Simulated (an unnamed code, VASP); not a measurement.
ZnCu2SnSe4 in VASP and in the unnamed code

```xyz
8
Lattice="-2.7983 2.7983 5.5988 2.7983 -2.7983 5.5988 2.7983 2.7983 -5.5988" Properties=species:S:1:pos:R:3 pbc="T T T"
Zn    0.0000    0.0000    0.0000
Cu    0.0000    2.7983    2.7994
Cu    2.7983    0.0000    2.7994
Sn    0.0000    0.0000    5.5988
Se    1.4642    1.4642    4.0697
Se    1.4642   -1.4642    7.1279
Se    1.3341    1.3341   -1.5291
Se   -1.4642    1.4642    7.1279
```

Alike in both runs: functional LDA; k mesh 7 × 7 × 7; occupations fermi-dirac, width 0.1 eV; no spin polarisation.

The unnamed code relaxed the structure, and its values are those at the end. VASP's run is a single point on that final structure, the one shown.

```csv
,VASP,unnamed code
version,VASP 6.6.1,unnamed code
potentials or method,"VASP PAW LDA potentials, release 64 (Zn, Cu, Sn_d, Se)",PAW plane waves
plane-wave cutoff (eV),520,420
valence electrons in the cell,72,128
```

The unnamed code gave:

| Quantity | Value |
| --- | --- |
| gap on the k mesh at the Fermi level (eV) | none |
| pressure (GPa) | 0.0 |
| rms of the force components (eV/Å) | 0.001 |

**Question.** Which values does VASP return?

**Answer.** gap on the k mesh at the Fermi level (eV): none; pressure (GPa): 0.4; rms of the force components (eV/Å): 0.007.

The unnamed code warns that its potentials were made for another functional, while VASP's fit it. LDA's correlation is that of Perdew and Zunger in VASP and of Perdew and Wang (1992) in the unnamed code. A gap of «none» marks a metal or a gap that the smearing closes. VASP's potentials hold 72 valence electrons a cell and the unnamed code's 128, so a difference there can come from the potentials and not from the codes.

Cost of the runs:

|  | VASP | unnamed code |
| --- | --- | --- |
| wall time | not given | 176 s |
| run on | 1 core | 2 threads |
| processor | Intel Xeon Platinum 8488C (Sapphire Rapids) | Intel Xeon Platinum 8259CL (Skylake/Cascade Lake) |
| launch command | `mpirun -np 1 vasp_std > vasp.out` | `dft run input.yaml --threads 2 --pin off --max-ram 5632MiB --backend cpu --events-out ev --progress --plain --runs-dir out` |

Each run was timed once on a shared host, so it is rough. The unnamed code's time covers its whole relaxation, of 5 steps. The unnamed code was a development build. These times show the scale of the cost.
